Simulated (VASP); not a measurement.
# SbS2 (P1) in VASP: single point with PBE

Aim: the single point of SbS2 with PBE.

Everything below comes from runs of VASP 6.6.1. Logs are shortened: lines on timing, memory, paths and dates and some standing lists are left out, and cuts for length are marked.

## 1. The cell of the first run

The typed cell holds 6 atoms: a = 7.210 Å, b = 7.210 Å, c = 7.210 Å, α = 130.29°, β = 130.29°, γ = 72.95°.

## 2. Single point, PBE (atoms moved at random)

INCAR reads:

```
SYSTEM = SbS2
PREC = Accurate
ENCUT = 520
EDIFF = 1E-6
ISMEAR = -1
SIGMA = 0.05
LREAL = .FALSE.
LASPH = .TRUE.
NELM = 60
ALGO = Normal
ISIF = 2
LWAVE = .FALSE.
LCHARG = .FALSE.
GGA = PE
NBANDS = 26
```

KPOINTS reads:

```
regular mesh
0
G
  6 6 6
  0 0 0
```

POSCAR reads:

```
SbS2
1.0
   -3.0307150000      3.0307150000      5.7975970000
    3.0307150000     -3.0307150000      5.7975970000
    3.0307150000      3.0307150000     -5.7975970000
Sb S
2 4
Direct
    0.0046460000     -0.0037850000      0.0014620000
    0.7555140000      0.2512660000      0.5115730000
    0.6486240000      0.1198730000      0.0211740000
    0.3690240000      0.3430950000      0.4595930000
    0.0981340000      0.6143100000      0.9639930000
    0.8705000000      0.8966280000      0.5138740000
```

Potentials or basis: VASP PAW PBE potentials, release 64 (Sb, S).

The run is started by

```
> cat potpaw_PBE.64/Sb/POTCAR potpaw_PBE.64/S/POTCAR > POTCAR
> mpirun -np 1 vasp_std > vasp.out
```

OUTCAR:

```text
SYSTEM = SbS2
   PREC = Accurate
   ENCUT = 520
   EDIFF = 1E-6
   ISMEAR = -1
   LREAL = .FALSE.
   LASPH = .TRUE.
   NELM = 60
   ISIF = 2
   GGA = PE

 ion  position               nearest neighbor table
   1  0.005  0.996  0.001-   4 2.45   5 2.51   3 2.52   6 2.56
   2  0.756  0.251  0.512-   5 2.43   6 2.45   4 2.50   3 2.56
   3  0.649  0.120  0.021-   1 2.52   2 2.56
   4  0.369  0.343  0.460-   1 2.45   2 2.50
   5  0.098  0.614  0.964-   2 2.43   1 2.51
   6  0.870  0.897  0.514-   2 2.45   1 2.56

  LATTYP: Found a body centered tetragonal cell.
 ALAT       =     6.0614300000
 C/A-ratio  =     1.9129469449

  Lattice vectors:

 A1 = (  -3.0307150000,   3.0307150000,   5.7975970000)
 A2 = (   3.0307150000,  -3.0307150000,   5.7975970000)
 A3 = (   3.0307150000,   3.0307150000,  -5.7975970000)

Analysis of symmetry for initial positions (statically):
=====================================================================
 Subroutine PRICEL returns:
 Original cell was already a primitive cell.

 Routine SETGRP: Setting up the symmetry group for a
 body centered tetragonal supercell.

 Subroutine GETGRP returns: Found  1 space group operations
 (whereof  1 operations were pure point group operations)
 out of a pool of 16 trial point group operations.

The static configuration has the point symmetry C_1 .

Analysis of symmetry for dynamics (positions and initial velocities):
=====================================================================
 Subroutine PRICEL returns:
 Original cell was already a primitive cell.

 Routine SETGRP: Setting up the symmetry group for a
 body centered tetragonal supercell.

 Subroutine GETGRP returns: Found  1 space group operations
 (whereof  1 operations were pure point group operations)
 out of a pool of 16 trial point group operations.

The dynamic configuration has the point symmetry C_1 .

 Subroutine INISYM returns: Found  1 space group operations
 (whereof  1 operations are pure point group operations),
 and found     1 'primitive' translations

----------------------------------------------------------------------------------------

                                     Primitive cell

  volume of cell :     213.0091

  direct lattice vectors                    reciprocal lattice vectors
    -3.030715000  3.030715000  5.797597000     0.000000000  0.164977571  0.086242628
     3.030715000 -3.030715000  5.797597000     0.164977571  0.000000000  0.086242628
     3.030715000  3.030715000 -5.797597000     0.164977571  0.164977571  0.000000000

  length of vectors
     7.209895824  7.209895824  7.209895824     0.186159582  0.186159582  0.233313519

  position of ions in fractional coordinates (direct lattice)
     0.004646000  0.996215000  0.001462000
     0.755514000  0.251266000  0.511573000
     0.648624000  0.119873000  0.021174000
     0.369024000  0.343095000  0.459593000
     0.098134000  0.614310000  0.963993000
     0.870500000  0.896628000  0.513874000

  ion indices of the primitive-cell ions
   primitive index   ion index
                 1           1
                 2           2
                 3           3
                 4           4
                 5           5
                 6           6

----------------------------------------------------------------------------------------

 KPOINTS: regular mesh

Automatic generation of k-mesh.
 Grid dimensions read from file:
 generate k-points for:    6    6    6

 Generating k-lattice:

  Cartesian coordinates                     Fractional coordinates (reciprocal lattice)
     0.000000000  0.027496262  0.014373771     0.166666667  0.000000000  0.000000000
     0.027496262  0.000000000  0.014373771     0.000000000  0.166666667  0.000000000
     0.027496262  0.027496262  0.000000000     0.000000000  0.000000000  0.166666667

  Length of vectors
     0.031026597  0.031026597  0.038885586

  Shift w.r.t. Gamma in fractional coordinates (k-lattice)
     0.000000000  0.000000000  0.000000000

 Subroutine IBZKPT returns following result:
 ===========================================

 Found    112 irreducible k-points:

 Following reciprocal coordinates:
            Coordinates               Weight
  0.000000  0.000000  0.000000      1.000000
  0.166667  0.000000  0.000000      2.000000
  0.000000  0.166667  0.000000      2.000000
  0.000000  0.166667 -0.166667      2.000000
  0.166667  0.000000 -0.166667      2.000000
  0.333333  0.000000 -0.000000      2.000000
[... 16 lines left out ...]
 -0.000000  0.500000  0.333333      2.000000
 -0.166667 -0.333333  0.000000      2.000000
 [... further k-points ...]
   k-points           NKPTS =    112   k-points in BZ     NKDIM =    112   number of bands    NBANDS=     26
   number of dos      NEDOS =    301   number of ions     NIONS =      6
   total plane-waves  NPLWV = 157464
   dimension x,y,z NGX =    54 NGY =   54 NGZ =   54
   dimension x,y,z NGXF=   108 NGYF=  108 NGZF=  108
   ions per type =               2   4
   NGX,Y,Z   is equivalent  to a cutoff of  12.45, 12.45, 12.45 a.u.
   NGXF,Y,Z  is equivalent  to a cutoff of  24.90, 24.90, 24.90 a.u.
 SYSTEM =  SbS2
   PREC   = accura    normal or accurate (medium, high low for compatibility)
   ISTART =      0    job   : 0-new  1-cont  2-samecut
   ICHARG =      2    charge: 1-file 2-atom 10-const
   ISPIN  =      1    spin polarized calculation?
   LNONCOLLINEAR =      F non collinear calculations
   LSORBIT =      F    spin-orbit coupling
   LASPH  =      T    aspherical Exc in radial PAW
   ENCUT  =  520.0 eV  38.22 Ry    6.18 a.u.  13.41 13.41 13.41*2*pi/ulx,y,z
   NELM   =     60;   NELMIN=  2; NELMDL= -5     # of ELM steps
   EDIFF  = 0.1E-05   stopping-criterion for ELM
   LREAL  =      F    real-space projection
   EDIFFG = 0.1E-04   stopping-criterion for IOM
   NSW    =      0    number of steps for IOM
   IBRION =     -1    ionic relax: 0-MD 1-quasi-New 2-CG
   NFREE  =      0    steps in history (QN), initial steepest desc. (CG)
   ISIF   =      2    stress and relaxation
   ISYM   =      2    0-nonsym 1-usesym 2-fastsym
   POTIM  = 0.5000    time-step for ionic-motion
   TEBEG  =    0.0;   TEEND  =   0.0 temperature during run
   PSTRESS=    0.0 pullay stress
   NELECT =      34.0000    total number of electrons
   NUPDOWN=      -1.0000    fix difference up-down
   EMIN   =  10.00;   EMAX   =-10.00  energy-range for DOS
   EFERMI =   0.00;   METHOD = LEGACY
   ISMEAR =    -1;   SIGMA  =   0.05  broadening in eV -4-tet -1-fermi 0-gaus
   EFERMI_NEDOS =   21; number of points for ismear=-14 and -15
   IALGO  =     38    algorithm
   IMIX   =      4    mixing-type and parameters
     AMIX     =   0.40;   BMIX     =  1.00
     AMIX_MAG =   1.60;   BMIX_MAG =  1.00
  volume/ion in A,a.u.               =      35.50       239.58
  Fermi-wavevector in a.u.,A,eV,Ry     =   0.888045  1.678162 10.729884  0.788624
  Thomas-Fermi vector in A             =   2.009423
   LORBIT       =      0    0 simple, 1 ext, 2 COOP (PROOUT), +10 PAW based schemes
   GGA     = PE    functional components
   LHFCALC =     F    Hartree Fock is set to
   AEXX    =    0.0000 exact exchange contribution
   IVDW    =     0    specifies the selected vdW correction
   LEPSILON=     F    determine dielectric tensor
   LRPA    =     F    only Hartree local field effects (RPA)
 non-spin polarized calculation
  energy-cutoff  :      520.00
  volume of cell :      213.01
 maximum number of plane-waves:      5762
 NGX is ok and might be reduce to    54
   NGX = 27   NGY = 27   NGZ = 27

 number of electron      34.0000000 magnetization

 Free energy of the ion-electron system (eV)
  ---------------------------------------------------
  ext. energy  EPLUGINS =         0.00000000
  ---------------------------------------------------
  free energy    TOTEN  =       -23.99419156 eV

  energy without entropy =      -23.95469012  energy(sigma->0) =      -23.97444084

 E-fermi :   1.9383     XC(G=0):  -7.3988

 val. band max:        1.9376458148   @ k =   0.5000   0.5000   0.1667
 cond. band min:       1.9388269663   @ k =  -0.3333   0.3333   0.5000
 fundamental gap:      0.0011811514
 Fermi energy:         1.9383487184

 k-point     1 :       0.0000    0.0000    0.0000
  band No.  band energies     occupation
      1     -12.2227      2.00000
      2     -10.6270      2.00000
      3     -10.5240      2.00000
      4     -10.3364      2.00000
      5      -8.4997      2.00000
      6      -5.1103      2.00000
[... 18 lines left out ...]
     25       6.7167      0.00000
     26       8.3116      0.00000

 k-point     2 :       0.1667    0.0000    0.0000
  band No.  band energies     occupation
      1     -12.1600      2.00000
      2     -10.7590      2.00000
      3     -10.5552      2.00000
      4     -10.3524      2.00000
      5      -8.2844      2.00000
      6      -5.3626      2.00000
[... 18 lines left out ...]
     25       7.0548      0.00000
     26       8.1749      0.00000

 k-point     3 :       0.0000    0.1667    0.0000
  band No.  band energies     occupation
      1     -12.1598      2.00000
      2     -10.7709      2.00000
      3     -10.5465      2.00000
      4     -10.3478      2.00000
      5      -8.2853      2.00000
      6      -5.3630      2.00000
[... 18 lines left out ...]
     25       7.0469      0.00000
     26       8.1592      0.00000

 k-point     4 :       0.0000    0.1667   -0.1667
  band No.  band energies     occupation
      1     -12.1648      2.00000
      2     -10.6860      2.00000
      3     -10.6130      2.00000
      4     -10.3611      2.00000
      5      -8.2969      2.00000
      6      -5.3276      2.00000
[... 18 lines left out ...]
     25       7.0365      0.00000
     26       8.1723      0.00000
[... 496 lines left out ...]
      1     -11.9657      2.00000
      2     -10.9781      2.00000
      3     -10.6463      2.00000
      4     -10.5055      2.00000
      5      -7.6791      2.00000
      6      -5.9401      2.00000
[... 18 lines left out ...]
     25       7.8443      0.00000
     26       8.2243      0.00000

 k-point    23 :      -0.0000    0.5000    0.3333
  band No.  band energies     occupation
      1     -11.9109      2.00000
      2     -11.1582      2.00000
      3     -10.6331      2.00000
      4     -10.3935      2.00000
      5      -7.6191      2.00000
      6      -6.0456      2.00000
[... 18 lines left out ...]
     25       7.8034      0.00000
     26       8.2958      0.00000

 k-point    24 :      -0.1667   -0.3333    0.0000
  band No.  band energies     occupation
      1     -11.8731      2.00000
      2     -11.2594      2.00000
      3     -10.5890      2.00000
      4     -10.3772      2.00000
      5      -7.5424      2.00000
      6      -6.1659      2.00000
[... 18 lines left out ...]
     25       7.7957      0.00000
     26       8.3175      0.00000

 [... further k-points ...]

------------------------ aborting loop because EDIFF is reached ----------------------------------------

  FORCE on cell =-STRESS in cart. coord.  units (eV):
  Direction    XX          YY          ZZ          XY          YZ          ZX
  --------------------------------------------------------------------------------------
  -------------------------------------------------------------------------------------
  Total        0.4692381      0.5573704      0.5948925      0.0855923      0.6604130      1.3741925
  in kB        3.5294384      4.1923378      4.4745658      0.6437943      4.9673870     10.3361771
  external PRESSURE =       4.0654473 kB  Pullay stress =       0.0000000 kB

 VOLUME and BASIS-vectors are now :
 -----------------------------------------------------------------------------
  energy-cutoff  :      520.00
  volume of cell :      213.01
      direct lattice vectors                 reciprocal lattice vectors
    -3.030715000  3.030715000  5.797597000     0.000000000  0.164977571  0.086242628
     3.030715000 -3.030715000  5.797597000     0.164977571  0.000000000  0.086242628
     3.030715000  3.030715000 -5.797597000     0.164977571  0.164977571  0.000000000

 POSITION                                       TOTAL-FORCE (eV/Angst)
 -----------------------------------------------------------------------------------
      3.00959     -3.00073      5.79411        -0.095018     -0.558167     -0.171147
      0.02220      3.07866      2.87101        -0.557863     -0.546562      0.163845
     -1.53832      1.66667      4.33268         0.316036      0.350000     -0.238386
      1.31431      1.47148      1.46404         0.295220      0.423935      0.290391
      4.48597      1.35721     -1.45838        -0.025636      0.359751     -0.050746
      1.63659      1.47822      7.26586         0.067262     -0.028957      0.006043
 -----------------------------------------------------------------------------------
    total drift:                                0.000061      0.000129      0.000033

  FREE ENERGIE OF THE ION-ELECTRON SYSTEM (eV)
  ---------------------------------------------------
  free  energy   TOTEN  =       -23.9941915560 eV

  energy  without entropy=      -23.9546901186  energy(sigma->0) =      -23.97444084
```

Run time: 11 min. Hardware: 1 thread of Intel Xeon Platinum 8559C (Emerald Rapids), shared host; peak memory 0.72 GiB.

Results:

- Free energy: -23.9942 eV
- Pressure: 0.4 GPa
- Largest force: 0.798 eV/Å
- Band gap on the k mesh: zero (bands 17 and 18 overlap by 0.13 eV)

Forces in eV/Å, atoms in the order of the input:
```
Sb  -0.095 -0.558 -0.171
Sb  -0.558 -0.547  0.164
S    0.316  0.350 -0.238
S    0.295  0.424  0.290
S   -0.026  0.360 -0.051
S    0.067 -0.029  0.006
```

Stress tensor (GPa, compression positive):
```
0.35 0.06 1.03
0.06 0.42 0.50
1.03 0.50 0.45
```

Levels at points of the mesh, in eV from the Fermi level:
| k point | band 14 | band 15 | band 16 | band 17 | band 18 | band 19 | band 20 | band 21 |
| --- | --- | --- | --- | --- | --- | --- | --- | --- |
| (0.00, 0.00, 0.00) | -1.61 | -1.56 | -1.48 | -0.47 | 1.01 | 1.75 | 1.81 | 1.85 |
| (0.50, 0.00, 0.00) | -1.86 | -1.73 | -1.47 | -0.07 | 0.33 | 1.44 | 2.73 | 2.99 |
| (0.00, 0.50, 0.00) | -1.92 | -1.64 | -1.50 | -0.07 | 0.37 | 1.39 | 2.76 | 2.91 |
| (0.00, 0.50, 0.50) | -1.84 | -1.77 | -1.46 | -0.08 | 0.39 | 1.56 | 2.53 | 2.91 |
| (0.50, 0.00, 0.50) | -1.79 | -1.77 | -1.46 | -0.07 | 0.40 | 1.61 | 2.56 | 2.85 |
| (0.50, 0.50, 0.00) | -1.71 | -1.52 | -1.40 | -0.20 | -0.11 | 2.18 | 2.49 | 2.85 |
| (0.00, 0.00, 0.50) | -1.70 | -1.53 | -1.45 | -0.20 | -0.13 | 2.29 | 2.33 | 3.01 |
| (0.50, 0.50, 0.50) | -2.35 | -1.48 | -1.40 | 0.00 | 0.12 | 1.24 | 1.32 | 2.69 |

Caveat: the cell differs from its parent crystal (atoms moved at random); spin-orbit coupling is left out, which moves the levels of the heavy elements.
